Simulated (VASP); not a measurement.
# Si (I4_1/amd) in VASP: a series of runs

Si is run at these levels: LDA; tasks: single point.

Program: VASP 6.6.1. These are calculated values, not measurements. Logs are shortened: lines on timing, memory, paths and dates and some standing lists are left out, and cuts for length are marked.

### 1 The cell of the first run

The structure is tetragonal, space group I4_1/amd (No. 141). The conventional cell has a = 4.363 Å, b = 4.363 Å, c = 2.765 Å, α = 90.00°, β = 90.00°, γ = 90.00°. Si (site symmetry -4m2) has 6 Si at 2.29 to 2.76 Å within 3.0 Å.

### 2 Single point, LDA (strain -0.080 along x and y, +0.040 along z)

Contents of INCAR:

```
PREC = Accurate ; ENCUT = 520
EDIFF = 1E-6 ; ISMEAR = 0
SIGMA = 0.15 ; LREAL = F
LASPH = T ; NELM = 100
ALGO = Normal ; ISIF = 2
LWAVE = F ; LCHARG = F
GGA = CA ; NBANDS = 11
```

Contents of KPOINTS:

```
regular mesh
0
Gamma
  20 20 20
```

Contents of POSCAR:

```
Si
1.0
   -2.1816625201      2.1816625201      1.3824360055
    2.1816625201     -2.1816625201      1.3824360055
    2.1816625201      2.1816625201     -1.3824360055
Si
2
Direct
    0.2500000000      0.7500000000      0.5000000000
    0.5000000000      0.5000000000      0.0000000000
```

Potentials or basis: VASP PAW LDA potentials, release 64 (Si).

Run with:

```sh
cat potpaw_LDA.64/Si/POTCAR > POTCAR
mpirun -np 1 vasp_std > vasp.out
```

OUTCAR:

```text
PREC = Accurate
   ENCUT = 520
   EDIFF = 1E-6
   ISMEAR = 0
   LREAL = F
   LASPH = T
   NELM = 100
   ISIF = 2
   GGA = CA

 ion  position               nearest neighbor table
   1  0.250  0.750  0.500-   2 2.29   2 2.29   2 2.29   2 2.29   2 3.01   2 3.01   2 3.01   2 3.01

   2  0.500  0.500  0.000-   1 2.29   1 2.29   1 2.29   1 2.29   1 3.01   1 3.01   1 3.01   1 3.01

  LATTYP: Found a body centered tetragonal cell.
 ALAT       =     4.3633250402
 C/A-ratio  =     0.6336617111

  Lattice vectors:

 A1 = (  -2.1816625201,   2.1816625201,   1.3824360055)
 A2 = (   2.1816625201,  -2.1816625201,   1.3824360055)
 A3 = (   2.1816625201,   2.1816625201,  -1.3824360055)

Analysis of symmetry for initial positions (statically):
=====================================================================
 Subroutine PRICEL returns:
 Original cell was already a primitive cell.

 Routine SETGRP: Setting up the symmetry group for a
 body centered tetragonal supercell.

 Subroutine GETGRP returns: Found 16 space group operations
 (whereof  8 operations were pure point group operations)
 out of a pool of 16 trial point group operations.

The static configuration has the point symmetry D_2d.
 The point group associated with its full space group is D_4h.

Analysis of symmetry for dynamics (positions and initial velocities):
=====================================================================
 Subroutine PRICEL returns:
 Original cell was already a primitive cell.

 Routine SETGRP: Setting up the symmetry group for a
 body centered tetragonal supercell.

 Subroutine GETGRP returns: Found 16 space group operations
 (whereof  8 operations were pure point group operations)
 out of a pool of 16 trial point group operations.

The dynamic configuration has the point symmetry D_2d.
 The point group associated with its full space group is D_4h.

 Subroutine INISYM returns: Found 16 space group operations
 (whereof  8 operations are pure point group operations),
 and found     1 'primitive' translations

----------------------------------------------------------------------------------------

                                     Primitive cell

  volume of cell :      26.3197

  direct lattice vectors                    reciprocal lattice vectors
    -2.181662520  2.181662520  1.382436006     0.000000000  0.229183018  0.361680395
     2.181662520 -2.181662520  1.382436006     0.229183018  0.000000000  0.361680395
     2.181662520  2.181662520 -1.382436006     0.229183018  0.229183018  0.000000000

  length of vectors
     3.380892192  3.380892192  3.380892192     0.428179359  0.428179359  0.324113732

  position of ions in fractional coordinates (direct lattice)
     0.250000000  0.750000000  0.500000000
     0.500000000  0.500000000  0.000000000

  ion indices of the primitive-cell ions
   primitive index   ion index
                 1           1
                 2           2

----------------------------------------------------------------------------------------

 KPOINTS: regular mesh

Automatic generation of k-mesh.
 Grid dimensions read from file:
 generate k-points for:   20   20   20

 Generating k-lattice:

  Cartesian coordinates                     Fractional coordinates (reciprocal lattice)
     0.000000000  0.011459151  0.018084020     0.050000000  0.000000000 -0.000000000
     0.011459151  0.000000000  0.018084020     0.000000000  0.050000000 -0.000000000
     0.011459151  0.011459151  0.000000000     0.000000000  0.000000000  0.050000000

  Length of vectors
     0.021408968  0.021408968  0.016205687

  Shift w.r.t. Gamma in fractional coordinates (k-lattice)
     0.000000000  0.000000000  0.000000000

 Subroutine IBZKPT returns following result:
 ===========================================

 Found    641 irreducible k-points:

 Following reciprocal coordinates:
            Coordinates               Weight
  0.000000  0.000000  0.000000      1.000000
  0.050000  0.000000  0.000000      8.000000
  0.100000  0.000000  0.000000      8.000000
  0.150000  0.000000  0.000000      8.000000
  0.200000  0.000000  0.000000      8.000000
  0.250000  0.000000  0.000000      8.000000
[... 16 lines left out ...]
 -0.400000  0.050000 -0.000000     16.000000
 -0.350000  0.050000  0.000000     16.000000
 [... further k-points ...]
   k-points           NKPTS =    641   k-points in BZ     NKDIM =    641   number of bands    NBANDS=     11
   number of dos      NEDOS =    301   number of ions     NIONS =      2
   total plane-waves  NPLWV =  21952
   dimension x,y,z NGX =    28 NGY =   28 NGZ =   28
   dimension x,y,z NGXF=    56 NGYF=   56 NGZF=   56
   ions per type =               2
   NGX,Y,Z   is equivalent  to a cutoff of  13.77, 13.77, 13.77 a.u.
   NGXF,Y,Z  is equivalent  to a cutoff of  27.54, 27.54, 27.54 a.u.
 SYSTEM =  unknown system
   PREC   = accura    normal or accurate (medium, high low for compatibility)
   ISTART =      0    job   : 0-new  1-cont  2-samecut
   ICHARG =      2    charge: 1-file 2-atom 10-const
   ISPIN  =      1    spin polarized calculation?
   LNONCOLLINEAR =      F non collinear calculations
   LSORBIT =      F    spin-orbit coupling
   LASPH  =      T    aspherical Exc in radial PAW
   ENCUT  =  520.0 eV  38.22 Ry    6.18 a.u.   6.29  6.29  6.29*2*pi/ulx,y,z
   NELM   =    100;   NELMIN=  2; NELMDL= -5     # of ELM steps
   EDIFF  = 0.1E-05   stopping-criterion for ELM
   LREAL  =      F    real-space projection
   EDIFFG = 0.1E-04   stopping-criterion for IOM
   NSW    =      0    number of steps for IOM
   IBRION =     -1    ionic relax: 0-MD 1-quasi-New 2-CG
   NFREE  =      0    steps in history (QN), initial steepest desc. (CG)
   ISIF   =      2    stress and relaxation
   ISYM   =      2    0-nonsym 1-usesym 2-fastsym
   POTIM  = 0.5000    time-step for ionic-motion
   TEBEG  =    0.0;   TEEND  =   0.0 temperature during run
   PSTRESS=    0.0 pullay stress
   NELECT =       8.0000    total number of electrons
   NUPDOWN=      -1.0000    fix difference up-down
   EMIN   =  10.00;   EMAX   =-10.00  energy-range for DOS
   EFERMI =   0.00;   METHOD = LEGACY
   ISMEAR =     0;   SIGMA  =   0.15  broadening in eV -4-tet -1-fermi 0-gaus
   EFERMI_NEDOS =   21; number of points for ismear=-14 and -15
   IALGO  =     38    algorithm
   IMIX   =      4    mixing-type and parameters
     AMIX     =   0.40;   BMIX     =  1.00
     AMIX_MAG =   1.60;   BMIX_MAG =  1.00
  volume/ion in A,a.u.               =      13.16        88.81
  Fermi-wavevector in a.u.,A,eV,Ry     =   1.100723  2.080065 16.484703  1.211591
  Thomas-Fermi vector in A             =   2.237139
   LORBIT       =      0    0 simple, 1 ext, 2 COOP (PROOUT), +10 PAW based schemes
   GGA     = CA    functional components
   LHFCALC =     F    Hartree Fock is set to
   AEXX    =    0.0000 exact exchange contribution
   IVDW    =     0    specifies the selected vdW correction
   LEPSILON=     F    determine dielectric tensor
   LRPA    =     F    only Hartree local field effects (RPA)
 non-spin polarized calculation
 Gauss-broadening in eV      SIGMA  =   0.15
  energy-cutoff  :      520.00
  volume of cell :       26.32
 maximum number of plane-waves:       722
 NGX is ok and might be reduce to    28
   NGX = 13   NGY = 13   NGZ = 13

 number of electron       8.0000000 magnetization

 Free energy of the ion-electron system (eV)
  ---------------------------------------------------
  ext. energy  EPLUGINS =         0.00000000
  ---------------------------------------------------
  free energy    TOTEN  =       -11.11364130 eV

  energy without entropy =      -11.10653518  energy(sigma->0) =      -11.11008824

 E-fermi :  11.0447     XC(G=0): -11.5646

 val. band max:       11.0257946214   @ k =   0.3000   0.1000   0.0000
 cond. band min:      11.0454759679   @ k =   0.5000   0.3500   0.0500
 fundamental gap:      0.0196813465
 Fermi energy:        11.0447266079

 k-point     1 :       0.0000    0.0000    0.0000
  band No.  band energies     occupation
      1      -3.9596      2.00000
      2       9.1646      2.00000
      3       9.1646      2.00000
      4      11.7513      0.00000
      5      12.6011      0.00000
      6      17.7140      0.00000
      7      18.8489      0.00000
      8      20.6760      0.00000
      9      20.6760      0.00000
     10      21.8134      0.00000
     11      22.8635      0.00000

 k-point     2 :       0.0500    0.0000    0.0000
  band No.  band energies     occupation
      1      -3.8940      2.00000
      2       9.0438      2.00000
      3       9.0742      2.00000
      4      11.9626      0.00000
      5      12.8006      0.00000
      6      17.3126      0.00000
      7      18.1941      0.00000
      8      19.9615      0.00000
      9      20.0766      0.00000
     10      22.3012      0.00000
     11      22.5320      0.00000

 k-point     3 :       0.1000    0.0000    0.0000
  band No.  band energies     occupation
      1      -3.6972      2.00000
      2       8.7755      2.00000
      3       8.8609      2.00000
      4      12.4675      0.00000
      5      13.3307      0.00000
      6      16.2213      0.00000
      7      16.9309      0.00000
      8      18.7316      0.00000
      9      19.2960      0.00000
     10      21.6441      0.00000
     11      23.3735      0.00000
[... 267 lines left out ...]
 k-point    23 :      -0.4000    0.0500   -0.0000
  band No.  band energies     occupation
      1      -0.4907      2.00000
      2       6.1645      2.00000
      3       7.5335      2.00000
      4       8.7162      2.00000
      5      11.5625      0.00000
      6      13.2040      0.00000
      7      16.9866      0.00000
      8      17.6337      0.00000
      9      19.6705      0.00000
     10      21.0214      0.00000
     11      26.5123      0.00000

 k-point    24 :      -0.3500    0.0500    0.0000
  band No.  band energies     occupation
      1      -1.3575      2.00000
      2       6.9412      2.00000
      3       7.9451      2.00000
      4       8.9457      2.00000
      5      12.3770      0.00000
      6      13.9718      0.00000
      7      17.2224      0.00000
      8      17.5193      0.00000
      9      18.7953      0.00000
     10      19.7001      0.00000
     11      25.9163      0.00000

 [... further k-points ...]

------------------------ aborting loop because EDIFF is reached ----------------------------------------

  FORCE on cell =-STRESS in cart. coord.  units (eV):
  Direction    XX          YY          ZZ          XY          YZ          ZX
  --------------------------------------------------------------------------------------
  -------------------------------------------------------------------------------------
  Total        5.4818546      5.4818546      1.2179572      0.0000000      0.0000000      0.0000000
  in kB      333.7013206    333.7013206     74.1416807      0.0000000      0.0000000      0.0000000
  external PRESSURE =     247.1814406 kB  Pullay stress =       0.0000000 kB

 VOLUME and BASIS-vectors are now :
 -----------------------------------------------------------------------------
  energy-cutoff  :      520.00
  volume of cell :       26.32
      direct lattice vectors                 reciprocal lattice vectors
    -2.181662520  2.181662520  1.382436006     0.000000000  0.229183018  0.361680395
     2.181662520 -2.181662520  1.382436006     0.229183018  0.000000000  0.361680395
     2.181662520  2.181662520 -1.382436006     0.229183018  0.229183018  0.000000000

 POSITION                                       TOTAL-FORCE (eV/Angst)
 -----------------------------------------------------------------------------------
      2.18166     -0.00000      0.69122         0.000000      0.000000     -0.000000
      0.00000      0.00000      1.38244        -0.000000     -0.000000      0.000000
 -----------------------------------------------------------------------------------
    total drift:                                0.000000      0.000000      0.000000

  FREE ENERGIE OF THE ION-ELECTRON SYSTEM (eV)
  ---------------------------------------------------
  free  energy   TOTEN  =       -11.1136413007 eV

  energy  without entropy=      -11.1065351778  energy(sigma->0) =      -11.11008824
```

Run time: 1.8 min. Hardware: 1 thread of Intel Xeon Platinum 8488C (Sapphire Rapids), shared host; peak memory 0.25 GiB.

What came out:

| Quantity | Value |
| --- | --- |
| Free energy | -11.1136 eV |
| Pressure | 24.7 GPa |
| Band gap on the k mesh | zero (band 4 reaches 14.77 eV, above the bottom of band 5 at 6.11 eV) |

Stress tensor (GPa, compression positive):
```
33.37  0.00  0.00
 0.00 33.37  0.00
 0.00  0.00  7.41
```

Caveat: the cell differs from its parent crystal (strain -0.080 along x and y, +0.040 along z).

(Part 1 of 2 ends here.)
